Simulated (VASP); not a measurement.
# GaSb (F-43m) in VASP: single point with LDA

Aim: the single point of GaSb with LDA.

Program: VASP 6.6.1. These are calculated values, not measurements. Logs are shortened: lines on timing, memory, paths and dates and some standing lists are left out, and cuts for length are marked.

**1. The cell of the first run**

Symmetry: F-43m, No. 216, cubic system. The conventional cell has a = 6.050 Å, b = 6.050 Å, c = 6.050 Å, α = 90.00°, β = 90.00°, γ = 90.00°. Ga (site symmetry -43m) has 4 Sb at 2.62 Å within 3.5 Å. Within 3.5 Å of Sb (site symmetry -43m) lie 4 Ga at 2.62 Å.

**2. Single point, LDA**

POSCAR

```
GaSb
1.0
    0.0000000000      3.0247650364      3.0247650364
    3.0247650364      0.0000000000      3.0247650364
    3.0247650364      3.0247650364      0.0000000000
Ga Sb
1 1
Direct
    0.0000000000      0.0000000000      0.0000000000
    0.2500000000      0.2500000000      0.2500000000
```

INCAR.step1

```
SYSTEM = GaSb
PREC = Accurate ; ENCUT = 400
EDIFF = 1E-6 ; ISMEAR = 0
SIGMA = 0.1 ; LREAL = .FALSE.
LASPH = .TRUE. ; NELM = 120
ALGO = Normal ; ISIF = 2
LWAVE = .FALSE. ; LCHARG = .TRUE.
NBANDS = 16 ; GGA_COMPAT = .FALSE.
NEDOS = 2001 ; LORBIT = 11
```

KPOINTS.step1

```
regular mesh
0
G
  12 12 12
  0 0 0
```

INCAR.step2

```
SYSTEM = GaSb
PREC = Accurate ; ENCUT = 400
EDIFF = 1E-6 ; ISMEAR = -5
SIGMA = 0.1 ; LREAL = .FALSE.
LASPH = .TRUE. ; NELM = 120
ALGO = Normal ; ISIF = 2
LWAVE = .FALSE. ; LCHARG = .FALSE.
LORBIT = 10 ; NBANDS = 16
NEDOS = 2001 ; ICHARG = 11
GGA_COMPAT = .FALSE.
```

KPOINTS.step2

```
regular mesh
0
G
  18 18 18
  0 0 0
```

Potentials or basis: VASP PAW LDA potentials, release 64 (Ga_d, Sb).

Launch:

```sh
$ cat potpaw_LDA.64/Ga_d/POTCAR potpaw_LDA.64/Sb/POTCAR > POTCAR
$ cp INCAR.step1 INCAR
$ cp KPOINTS.step1 KPOINTS
$ mpirun -np 1 vasp_std > vasp.out
$ cp INCAR.step2 INCAR
$ cp KPOINTS.step2 KPOINTS
$ mpirun -np 1 vasp_std > vasp.out
```

OUTCAR:

```text
SYSTEM = GaSb
   PREC = Accurate
   ENCUT = 400
   EDIFF = 1E-6
   ISMEAR = -5
   LREAL = .FALSE.
   LASPH = .TRUE.
   NELM = 120
   ISIF = 2
   LORBIT = 10
   ICHARG = 11

 ion  position               nearest neighbor table
   1  0.000  0.000  0.000-   2 2.62   2 2.62   2 2.62   2 2.62
   2  0.250  0.250  0.250-   1 2.62   1 2.62   1 2.62   1 2.62

  LATTYP: Found a face centered cubic cell.
 ALAT       =     6.0495300728

  Lattice vectors:

 A1 = (   0.0000000000,   3.0247650364,   3.0247650364)
 A2 = (   3.0247650364,   0.0000000000,   3.0247650364)
 A3 = (   3.0247650364,   3.0247650364,   0.0000000000)

Analysis of symmetry for initial positions (statically):
=====================================================================
 Subroutine PRICEL returns:
 Original cell was already a primitive cell.

 Routine SETGRP: Setting up the symmetry group for a
 face centered cubic supercell.

 Subroutine GETGRP returns: Found 24 space group operations
 (whereof 24 operations were pure point group operations)
 out of a pool of 48 trial point group operations.

The static configuration has the point symmetry T_d .

Analysis of symmetry for dynamics (positions and initial velocities):
=====================================================================
 Subroutine PRICEL returns:
 Original cell was already a primitive cell.

 Routine SETGRP: Setting up the symmetry group for a
 face centered cubic supercell.

 Subroutine GETGRP returns: Found 24 space group operations
 (whereof 24 operations were pure point group operations)
 out of a pool of 48 trial point group operations.

The dynamic configuration has the point symmetry T_d .

 Subroutine INISYM returns: Found 24 space group operations
 (whereof 24 operations are pure point group operations),
 and found     1 'primitive' translations

----------------------------------------------------------------------------------------

                                     Primitive cell

  volume of cell :      55.3484

  direct lattice vectors                    reciprocal lattice vectors
     0.000000000  3.024765036  3.024765036    -0.165302096  0.165302096  0.165302096
     3.024765036  0.000000000  3.024765036     0.165302096 -0.165302096  0.165302096
     3.024765036  3.024765036  0.000000000     0.165302096  0.165302096 -0.165302096

  length of vectors
     4.277663737  4.277663737  4.277663737     0.286311629  0.286311629  0.286311629

  position of ions in fractional coordinates (direct lattice)
     0.000000000  0.000000000  0.000000000
     0.250000000  0.250000000  0.250000000

  ion indices of the primitive-cell ions
   primitive index   ion index
                 1           1
                 2           2

----------------------------------------------------------------------------------------

 KPOINTS: regular mesh

Automatic generation of k-mesh.
 Grid dimensions read from file:
 generate k-points for:   18   18   18

 Generating k-lattice:

  Cartesian coordinates                     Fractional coordinates (reciprocal lattice)
    -0.009183450  0.009183450  0.009183450     0.055555556  0.000000000  0.000000000
     0.009183450 -0.009183450  0.009183450     0.000000000  0.055555556  0.000000000
     0.009183450  0.009183450 -0.009183450     0.000000000  0.000000000  0.055555556

  Length of vectors
     0.015906202  0.015906202  0.015906202

  Shift w.r.t. Gamma in fractional coordinates (k-lattice)
     0.000000000  0.000000000  0.000000000

 TETIRR: Found    806 inequivalent tetrahedra from    34992

 Subroutine IBZKPT returns following result:
 ===========================================

 Found    195 irreducible k-points:

 Following reciprocal coordinates:
            Coordinates               Weight
  0.000000  0.000000  0.000000      1.000000
  0.055556  0.000000  0.000000      8.000000
  0.111111  0.000000  0.000000      8.000000
  0.166667  0.000000  0.000000      8.000000
  0.222222  0.000000  0.000000      8.000000
  0.277778  0.000000  0.000000      8.000000
[... 16 lines left out ...]
 -0.277778  0.055556  0.000000     24.000000
 -0.222222  0.055556  0.000000     24.000000
 [... further k-points ...]
   k-points           NKPTS =    195   k-points in BZ     NKDIM =    195   number of bands    NBANDS=     16
   number of dos      NEDOS =   2001   number of ions     NIONS =      2
   total plane-waves  NPLWV =  21952
   dimension x,y,z NGX =    28 NGY =   28 NGZ =   28
   dimension x,y,z NGXF=    56 NGYF=   56 NGZF=   56
   ions per type =               1   1
   NGX,Y,Z   is equivalent  to a cutoff of  10.88, 10.88, 10.88 a.u.
   NGXF,Y,Z  is equivalent  to a cutoff of  21.76, 21.76, 21.76 a.u.
 SYSTEM =  GaSb
   PREC   = accura    normal or accurate (medium, high low for compatibility)
   ISTART =      0    job   : 0-new  1-cont  2-samecut
   ICHARG =     11    charge: 1-file 2-atom 10-const
   ISPIN  =      1    spin polarized calculation?
   LNONCOLLINEAR =      F non collinear calculations
   LSORBIT =      F    spin-orbit coupling
   LASPH  =      T    aspherical Exc in radial PAW
   ENCUT  =  400.0 eV  29.40 Ry    5.42 a.u.   6.98  6.98  6.98*2*pi/ulx,y,z
   NELM   =    120;   NELMIN=  2; NELMDL=  0     # of ELM steps
   EDIFF  = 0.1E-05   stopping-criterion for ELM
   LREAL  =      F    real-space projection
   EDIFFG = 0.1E-04   stopping-criterion for IOM
   NSW    =      0    number of steps for IOM
   IBRION =     -1    ionic relax: 0-MD 1-quasi-New 2-CG
   NFREE  =      0    steps in history (QN), initial steepest desc. (CG)
   ISIF   =      2    stress and relaxation
   ISYM   =      2    0-nonsym 1-usesym 2-fastsym
   POTIM  = 0.5000    time-step for ionic-motion
   TEBEG  =    0.0;   TEEND  =   0.0 temperature during run
   PSTRESS=    0.0 pullay stress
   NELECT =      18.0000    total number of electrons
   NUPDOWN=      -1.0000    fix difference up-down
   EMIN   =  10.00;   EMAX   =-10.00  energy-range for DOS
   EFERMI =   0.00;   METHOD = LEGACY
   ISMEAR =    -5;   SIGMA  =   0.10  broadening in eV -4-tet -1-fermi 0-gaus
   EFERMI_NEDOS =   21; number of points for ismear=-14 and -15
   IALGO  =     38    algorithm
   IMIX   =      4    mixing-type and parameters
     AMIX     =   0.40;   BMIX     =  1.00
     AMIX_MAG =   1.60;   BMIX_MAG =  1.00
  volume/ion in A,a.u.               =      27.67       186.75
  Fermi-wavevector in a.u.,A,eV,Ry     =   1.125807  2.127467 17.244593  1.267442
  Thomas-Fermi vector in A             =   2.262486
   LORBIT       =     10    0 simple, 1 ext, 2 COOP (PROOUT), +10 PAW based schemes
   GGA     = CA    functional components
   LHFCALC =     F    Hartree Fock is set to
   AEXX    =    0.0000 exact exchange contribution
   IVDW    =     0    specifies the selected vdW correction
   LEPSILON=     F    determine dielectric tensor
   LRPA    =     F    only Hartree local field effects (RPA)
 non-spin polarized calculation
 Fermi weights with tetrahedron method with Bloechl corrections
  energy-cutoff  :      400.00
  volume of cell :       55.35
 maximum number of plane-waves:      1019

 number of electron      17.9999999 magnetization

 Free energy of the ion-electron system (eV)
  ---------------------------------------------------
  ext. energy  EPLUGINS =         0.00000000
  ---------------------------------------------------
  free energy    TOTEN  =        -8.67522918 eV

  energy without entropy =       -8.67522918  energy(sigma->0) =       -8.67522918

 E-fermi :   5.0361     XC(G=0):  -9.5429

 val. band max:        5.0309391446   @ k =   0.0000   0.0000   0.0000
 cond. band min:       5.1495688997   @ k =   0.0000   0.0000   0.0000
 fundamental gap:      0.1186297551
 Fermi energy:         5.0361277388

 k-point     1 :       0.0000    0.0000    0.0000
  band No.  band energies     occupation
      1     -10.1798      2.00000
      2     -10.1798      2.00000
      3     -10.1798      2.00000
      4     -10.1241      2.00000
      5     -10.1241      2.00000
      6      -6.7238      2.00000
[... 8 lines left out ...]
     15      13.6539      0.00000
     16      13.6539      0.00000

 k-point     2 :       0.0556    0.0000    0.0000
  band No.  band energies     occupation
      1     -10.1808      2.00000
      2     -10.1794      2.00000
      3     -10.1794      2.00000
      4     -10.1241      2.00000
      5     -10.1241      2.00000
      6      -6.6907      2.00000
[... 8 lines left out ...]
     15      13.3265      0.00000
     16      13.3265      0.00000

 k-point     3 :       0.1111    0.0000    0.0000
  band No.  band energies     occupation
      1     -10.1837      2.00000
      2     -10.1783      2.00000
      3     -10.1783      2.00000
      4     -10.1243      2.00000
      5     -10.1243      2.00000
      6      -6.5920      2.00000
[... 8 lines left out ...]
     15      12.8991      0.00000
     16      12.8991      0.00000

 k-point     4 :       0.1667    0.0000    0.0000
  band No.  band energies     occupation
      1     -10.1880      2.00000
      2     -10.1765      2.00000
      3     -10.1765      2.00000
      4     -10.1246      2.00000
      5     -10.1246      2.00000
      6      -6.4303      2.00000
[... 8 lines left out ...]
     15      12.6135      0.00000
     16      12.6135      0.00000

 k-point     5 :       0.2222    0.0000    0.0000
  band No.  band energies     occupation
      1     -10.1933      2.00000
      2     -10.1744      2.00000
      3     -10.1744      2.00000
      4     -10.1247      2.00000
      5     -10.1247      2.00000
      6      -6.2108      2.00000
[... 8 lines left out ...]
     15      12.5392      0.00000
     16      12.5392      0.00000

 k-point     6 :       0.2778    0.0000    0.0000
  band No.  band energies     occupation
      1     -10.1986      2.00000
      2     -10.1723      2.00000
      3     -10.1723      2.00000
      4     -10.1246      2.00000
      5     -10.1246      2.00000
      6      -5.9428      2.00000
[... 8 lines left out ...]
     15      12.7153      0.00000
     16      12.7153      0.00000
[... 267 lines left out ...]
 k-point    21 :      -0.3889    0.0556    0.0000
  band No.  band energies     occupation
      1     -10.2094      2.00000
      2     -10.1686      2.00000
      3     -10.1682      2.00000
      4     -10.1249      2.00000
      5     -10.1243      2.00000
      6      -5.2304      2.00000
[... 8 lines left out ...]
     15      13.5328      0.00000
     16      14.7263      0.00000

 k-point    22 :      -0.3333    0.0556    0.0000
  band No.  band energies     occupation
      1     -10.2058      2.00000
      2     -10.1700      2.00000
      3     -10.1693      2.00000
      4     -10.1252      2.00000
      5     -10.1242      2.00000
      6      -5.5152      2.00000
[... 8 lines left out ...]
     15      12.8823      0.00000
     16      14.0522      0.00000

 k-point    23 :      -0.2778    0.0556    0.0000
  band No.  band energies     occupation
      1     -10.2011      2.00000
      2     -10.1718      2.00000
      3     -10.1708      2.00000
      4     -10.1254      2.00000
      5     -10.1242      2.00000
      6      -5.8178      2.00000
[... 8 lines left out ...]
     15      12.4136      0.00000
     16      13.4925      0.00000

 k-point    24 :      -0.2222    0.0556    0.0000
  band No.  band energies     occupation
      1     -10.1959      2.00000
      2     -10.1739      2.00000
      3     -10.1727      2.00000
      4     -10.1253      2.00000
      5     -10.1242      2.00000
      6      -6.0981      2.00000
[... 8 lines left out ...]
     15      12.2256      0.00000
     16      13.1350      0.00000

 [... further k-points ...]
[... 5 lines left out ...]
  --------------------------------------------------------------------------------------
  -------------------------------------------------------------------------------------
  Total        0.0138673      0.0138673      0.0138673     -0.0000000      0.0000000      0.0000000
  in kB        0.4014185      0.4014185      0.4014185     -0.0000000      0.0000000      0.0000000
  external PRESSURE =       0.4014185 kB  Pullay stress =       0.0000000 kB

 VOLUME and BASIS-vectors are now :
 -----------------------------------------------------------------------------
  energy-cutoff  :      400.00
  volume of cell :       55.35
      direct lattice vectors                 reciprocal lattice vectors
     0.000000000  3.024765036  3.024765036    -0.165302096  0.165302096  0.165302096
     3.024765036  0.000000000  3.024765036     0.165302096 -0.165302096  0.165302096
     3.024765036  3.024765036  0.000000000     0.165302096  0.165302096 -0.165302096

 POSITION                                       TOTAL-FORCE (eV/Angst)
 -----------------------------------------------------------------------------------
      0.00000      0.00000      0.00000         0.000000      0.000000      0.000000
      1.51238      1.51238      1.51238        -0.000000     -0.000000     -0.000000
 -----------------------------------------------------------------------------------
    total drift:                                0.000001      0.000001      0.000001

  FREE ENERGIE OF THE ION-ELECTRON SYSTEM (eV)
  ---------------------------------------------------
  free  energy   TOTEN  =        -8.6752291764 eV

  energy  without entropy=       -8.6752291764  energy(sigma->0) =       -8.67522918

 total charge

# of ion       s       p       d       tot
------------------------------------------
    1        0.921   0.800   9.966  11.687
    2        1.136   1.364   0.032   2.531
--------------------------------------------------
tot          2.057   2.163   9.998  14.218
```

Run time: 93 s. Hardware: 1 thread of Intel Xeon 8481C, shared host; peak memory 0.23 GiB.

What came out:

| Quantity | Value |
| --- | --- |
| Valence electrons inside the program's atomic spheres | Ga 11.69; Sb 2.53 |

Caveat: spin-orbit coupling is left out, which moves the levels of the heavy elements.
